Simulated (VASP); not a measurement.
# Al2Cu (I4/mmm) in VASP: single point with LDA

Aim: the single point of Al2Cu with LDA.

Program: VASP 6.6.1. These are calculated values, not measurements. Logs are shortened: lines on timing, memory, paths and dates and some standing lists are left out, and cuts for length are marked.

### 1 The cell of the first run

Symmetry: I4/mmm, No. 139, tetragonal system. The conventional cell has a = 4.103 Å, b = 4.103 Å, c = 5.859 Å, α = 90.00°, β = 90.00°, γ = 90.00°. Within 3.3 Å of Al (site symmetry -4m2) lie 4 Cu at 2.52 Å and 6 Al at 2.90 to 2.93 Å. Cu (site symmetry 4/mmm) has 8 Al at 2.52 Å within 3.3 Å.

### 2 Single point, LDA

Input file INCAR:

```
SYSTEM = Al2Cu
  PREC = Accurate
  ENCUT = 600
  EDIFF = 1E-6
  ISMEAR = 0
  SIGMA = 0.15
  LREAL = .False.
  LASPH = .True.
  NELM = 120
  ALGO = Normal
  ISIF = 2
  LWAVE = .False.
  LCHARG = .True.
  LELF = .True.
  LVHAR = .True.
  NBANDS = 16
  GGA_COMPAT = .False.
```

Input file KPOINTS:

```
regular mesh
0
Gamma
  14 14 14
  0 0 0
```

Input file POSCAR:

```
Al2Cu
1.0
   -2.0514581936      2.0514581936      2.9296000000
    2.0514581936     -2.0514581936      2.9296000000
    2.0514581936      2.0514581936     -2.9296000000
Al Cu
2 1
Direct
    0.7500000000      0.2500000000      0.5000000000
    0.2500000000      0.7500000000      0.5000000000
    0.5000000000      0.5000000000      0.0000000000
```

Potentials or basis: VASP PAW LDA potentials, release 64 (Al, Cu).

Run with:

```console
$ cat potpaw_LDA.64/Al/POTCAR potpaw_LDA.64/Cu/POTCAR > POTCAR
$ mpirun -np 1 vasp_std > vasp.out
```

OUTCAR:

```text
SYSTEM = Al2Cu
   PREC = Accurate
   ENCUT = 600
   EDIFF = 1E-6
   ISMEAR = 0
   LREAL = .False.
   LASPH = .True.
   NELM = 120
   ISIF = 2

 ion  position               nearest neighbor table
   1  0.750  0.250  0.500-   3 2.52   3 2.52   3 2.52   3 2.52   2 2.90   2 2.90   2 2.90   2 2.90
                             2 2.93   2 2.93
   2  0.250  0.750  0.500-   3 2.52   3 2.52   3 2.52   3 2.52   1 2.90   1 2.90   1 2.90   1 2.90
                             1 2.93   1 2.93
   3  0.500  0.500  0.000-   2 2.52   1 2.52   2 2.52   1 2.52   1 2.52   2 2.52   1 2.52   2 2.52

  LATTYP: Found a body centered tetragonal cell.
 ALAT       =     4.1029163872
 C/A-ratio  =     1.4280573736

  Lattice vectors:

 A1 = (  -2.0514581936,   2.0514581936,   2.9296000000)
 A2 = (   2.0514581936,  -2.0514581936,   2.9296000000)
 A3 = (   2.0514581936,   2.0514581936,  -2.9296000000)

Analysis of symmetry for initial positions (statically):
=====================================================================
 Subroutine PRICEL returns:
 Original cell was already a primitive cell.

 Routine SETGRP: Setting up the symmetry group for a
 body centered tetragonal supercell.

 Subroutine GETGRP returns: Found 16 space group operations
 (whereof 16 operations were pure point group operations)
 out of a pool of 16 trial point group operations.

The static configuration has the point symmetry D_4h.

Analysis of symmetry for dynamics (positions and initial velocities):
=====================================================================
 Subroutine PRICEL returns:
 Original cell was already a primitive cell.

 Routine SETGRP: Setting up the symmetry group for a
 body centered tetragonal supercell.

 Subroutine GETGRP returns: Found 16 space group operations
 (whereof 16 operations were pure point group operations)
 out of a pool of 16 trial point group operations.

The dynamic configuration has the point symmetry D_4h.

 Subroutine INISYM returns: Found 16 space group operations
 (whereof 16 operations are pure point group operations),
 and found     1 'primitive' translations

----------------------------------------------------------------------------------------

                                     Primitive cell

  volume of cell :      49.3167

  direct lattice vectors                    reciprocal lattice vectors
    -2.051458194  2.051458194  2.929600000     0.000000000  0.243729071  0.170671764
     2.051458194 -2.051458194  2.929600000     0.243729071  0.000000000  0.170671764
     2.051458194  2.051458194 -2.929600000     0.243729071  0.243729071  0.000000000

  length of vectors
     4.123047126  4.123047126  4.123047126     0.297544469  0.297544469  0.344684958

  position of ions in fractional coordinates (direct lattice)
     0.750000000  0.250000000  0.500000000
     0.250000000  0.750000000  0.500000000
     0.500000000  0.500000000  0.000000000

  ion indices of the primitive-cell ions
   primitive index   ion index
                 1           1
                 2           2
                 3           3

----------------------------------------------------------------------------------------

 KPOINTS: regular mesh

Automatic generation of k-mesh.
 Grid dimensions read from file:
 generate k-points for:   14   14   14

 Generating k-lattice:

  Cartesian coordinates                     Fractional coordinates (reciprocal lattice)
     0.000000000  0.017409219  0.012190840     0.071428571  0.000000000 -0.000000000
     0.017409219  0.000000000  0.012190840     0.000000000  0.071428571 -0.000000000
     0.017409219  0.017409219  0.000000000     0.000000000  0.000000000  0.071428571

  Length of vectors
     0.021253176  0.021253176  0.024620354

  Shift w.r.t. Gamma in fractional coordinates (k-lattice)
     0.000000000  0.000000000  0.000000000

 Subroutine IBZKPT returns following result:
 ===========================================

 Found    244 irreducible k-points:

 Following reciprocal coordinates:
            Coordinates               Weight
  0.000000  0.000000  0.000000      1.000000
  0.071429  0.000000 -0.000000      8.000000
  0.142857  0.000000  0.000000      8.000000
  0.214286  0.000000 -0.000000      8.000000
  0.285714  0.000000 -0.000000      8.000000
  0.357143  0.000000  0.000000      8.000000
[... 16 lines left out ...]
  0.214286  0.142857 -0.000000     16.000000
  0.285714  0.142857 -0.000000     16.000000
 [... further k-points ...]
   k-points           NKPTS =    244   k-points in BZ     NKDIM =    244   number of bands    NBANDS=     16
   number of dos      NEDOS =    301   number of ions     NIONS =      3
   total plane-waves  NPLWV =  46656
   dimension x,y,z NGX =    36 NGY =   36 NGZ =   36
   dimension x,y,z NGXF=    72 NGYF=   72 NGZF=   72
   ions per type =               2   1
   NGX,Y,Z   is equivalent  to a cutoff of  14.52, 14.52, 14.52 a.u.
   NGXF,Y,Z  is equivalent  to a cutoff of  29.03, 29.03, 29.03 a.u.
 SYSTEM =  Al2Cu
   PREC   = accura    normal or accurate (medium, high low for compatibility)
   ISTART =      0    job   : 0-new  1-cont  2-samecut
   ICHARG =      2    charge: 1-file 2-atom 10-const
   ISPIN  =      1    spin polarized calculation?
   LNONCOLLINEAR =      F non collinear calculations
   LSORBIT =      F    spin-orbit coupling
   LASPH  =      T    aspherical Exc in radial PAW
   ENCUT  =  600.0 eV  44.10 Ry    6.64 a.u.   8.23  8.23  8.23*2*pi/ulx,y,z
   NELM   =    120;   NELMIN=  2; NELMDL= -5     # of ELM steps
   EDIFF  = 0.1E-05   stopping-criterion for ELM
   LREAL  =      F    real-space projection
   EDIFFG = 0.1E-04   stopping-criterion for IOM
   NSW    =      0    number of steps for IOM
   IBRION =     -1    ionic relax: 0-MD 1-quasi-New 2-CG
   NFREE  =      0    steps in history (QN), initial steepest desc. (CG)
   ISIF   =      2    stress and relaxation
   ISYM   =      2    0-nonsym 1-usesym 2-fastsym
   POTIM  = 0.5000    time-step for ionic-motion
   TEBEG  =    0.0;   TEEND  =   0.0 temperature during run
   PSTRESS=    0.0 pullay stress
   NELECT =      17.0000    total number of electrons
   NUPDOWN=      -1.0000    fix difference up-down
   EMIN   =  10.00;   EMAX   =-10.00  energy-range for DOS
   EFERMI =   0.00;   METHOD = LEGACY
   ISMEAR =     0;   SIGMA  =   0.15  broadening in eV -4-tet -1-fermi 0-gaus
   EFERMI_NEDOS =   21; number of points for ismear=-14 and -15
   IALGO  =     38    algorithm
   IMIX   =      4    mixing-type and parameters
     AMIX     =   0.40;   BMIX     =  1.00
     AMIX_MAG =   1.60;   BMIX_MAG =  1.00
  volume/ion in A,a.u.               =      16.44       110.94
  Fermi-wavevector in a.u.,A,eV,Ry     =   1.147871  2.169162 17.927157  1.317609
  Thomas-Fermi vector in A             =   2.284549
   LORBIT       =      0    0 simple, 1 ext, 2 COOP (PROOUT), +10 PAW based schemes
   GGA     = CA    functional components
   LHFCALC =     F    Hartree Fock is set to
   AEXX    =    0.0000 exact exchange contribution
   IVDW    =     0    specifies the selected vdW correction
   LEPSILON=     F    determine dielectric tensor
   LRPA    =     F    only Hartree local field effects (RPA)
 non-spin polarized calculation
 Gauss-broadening in eV      SIGMA  =   0.15
  energy-cutoff  :      600.00
  volume of cell :       49.32
 maximum number of plane-waves:      1663
 NGX is ok and might be reduce to    36

 number of electron      17.0000008 magnetization

 Free energy of the ion-electron system (eV)
  ---------------------------------------------------
  ext. energy  EPLUGINS =         0.00000000
  ---------------------------------------------------
  free energy    TOTEN  =       -13.62256979 eV

  energy without entropy =      -13.61148333  energy(sigma->0) =      -13.61702656

 E-fermi :   6.5025     XC(G=0): -10.5279

 val. band max:        6.4996251203   @ k =   0.1429   0.0000   0.0000
 cond. band min:       6.5063962063   @ k =   0.4286   0.0714  -0.0000
 fundamental gap:      0.0067710859
 Fermi energy:         6.5025180625

 k-point     1 :       0.0000    0.0000    0.0000
  band No.  band energies     occupation
      1      -3.4826      2.00000
      2       2.0004      2.00000
      3       2.0004      2.00000
      4       2.0097      2.00000
      5       2.5428      2.00000
      6       2.5571      2.00000
[... 8 lines left out ...]
     15      13.3561      0.00000
     16      13.3561      0.00000

 k-point     2 :       0.0714    0.0000   -0.0000
  band No.  band energies     occupation
      1      -3.4159      2.00000
      2       1.9806      2.00000
      3       2.0108      2.00000
      4       2.0174      2.00000
      5       2.5403      2.00000
      6       2.5544      2.00000
[... 8 lines left out ...]
     15      12.6828      0.00000
     16      13.1069      0.00000

 k-point     3 :       0.1429    0.0000    0.0000
  band No.  band energies     occupation
      1      -3.2168      2.00000
      2       1.9133      2.00000
      3       2.0389      2.00000
      4       2.0444      2.00000
      5       2.5353      2.00000
      6       2.5485      2.00000
[... 8 lines left out ...]
     15      12.0977      0.00000
     16      12.8041      0.00000

 k-point     4 :       0.2143    0.0000   -0.0000
  band No.  band energies     occupation
      1      -2.8879      2.00000
      2       1.7930      2.00000
      3       2.0765      2.00000
      4       2.0803      2.00000
      5       2.5344      2.00000
      6       2.5456      2.00000
[... 8 lines left out ...]
     15      12.3012      0.00000
     16      13.3775      0.00000
[... 324 lines left out ...]
 k-point    22 :       0.1429    0.1429    0.0000
  band No.  band energies     occupation
      1      -2.7802      2.00000
      2       1.7884      2.00000
      3       2.0679      2.00000
      4       2.1086      2.00000
      5       2.4917      2.00000
      6       2.5762      2.00000
[... 8 lines left out ...]
     15      13.6501      0.00000
     16      14.8869      0.00000

 k-point    23 :       0.2143    0.1429   -0.0000
  band No.  band energies     occupation
      1      -2.3706      2.00000
      2       1.6549      2.00000
      3       2.0808      2.00000
      4       2.1554      2.00000
      5       2.4810      2.00000
      6       2.5913      2.00000
[... 8 lines left out ...]
     15      13.7282      0.00000
     16      15.9718      0.00000

 k-point    24 :       0.2857    0.1429   -0.0000
  band No.  band energies     occupation
      1      -1.8441      2.00000
      2       1.4096      2.00000
      3       2.0867      2.00000
      4       2.1910      2.00000
      5       2.4938      2.00000
      6       2.6015      2.00000
[... 8 lines left out ...]
     15      13.4680      0.00000
     16      16.8674      0.00000

 [... further k-points ...]

------------------------ aborting loop because EDIFF is reached ----------------------------------------

  FORCE on cell =-STRESS in cart. coord.  units (eV):
  Direction    XX          YY          ZZ          XY          YZ          ZX
  --------------------------------------------------------------------------------------
  -------------------------------------------------------------------------------------
  Total       -2.0973248     -2.0973248     -2.3399979      0.0000000      0.0000000      0.0000000
  in kB      -68.1369390    -68.1369390    -76.0207910      0.0000000      0.0000000      0.0000000
  external PRESSURE =     -70.7648897 kB  Pullay stress =       0.0000000 kB

 VOLUME and BASIS-vectors are now :
 -----------------------------------------------------------------------------
  energy-cutoff  :      600.00
  volume of cell :       49.32
      direct lattice vectors                 reciprocal lattice vectors
    -2.051458194  2.051458194  2.929600000     0.000000000  0.243729071  0.170671764
     2.051458194 -2.051458194  2.929600000     0.243729071  0.000000000  0.170671764
     2.051458194  2.051458194 -2.929600000     0.243729071  0.243729071  0.000000000

 POSITION                                       TOTAL-FORCE (eV/Angst)
 -----------------------------------------------------------------------------------
      0.00000      2.05146      1.46480        -0.000000     -0.000000     -0.000000
      2.05146      0.00000      1.46480         0.000000      0.000000      0.000000
      0.00000      0.00000      2.92960        -0.000000      0.000000     -0.000000
 -----------------------------------------------------------------------------------
    total drift:                                0.000000      0.000000      0.000000

  FREE ENERGIE OF THE ION-ELECTRON SYSTEM (eV)
  ---------------------------------------------------
  free  energy   TOTEN  =       -13.6225697875 eV

  energy  without entropy=      -13.6114833266  energy(sigma->0) =      -13.61702656
```

It took 3.6 min on 1 thread of Intel Xeon (Emerald Rapids), shared host; peak memory 0.35 GiB.

Results:

```yaml
Free_energy: -13.6226 eV
Pressure: -7.1 GPa
Band_gap_on_the_k_mesh: zero (an odd number of electrons rules out a gap without spin polarisation)
```

Caveat: the cell stands under tension.
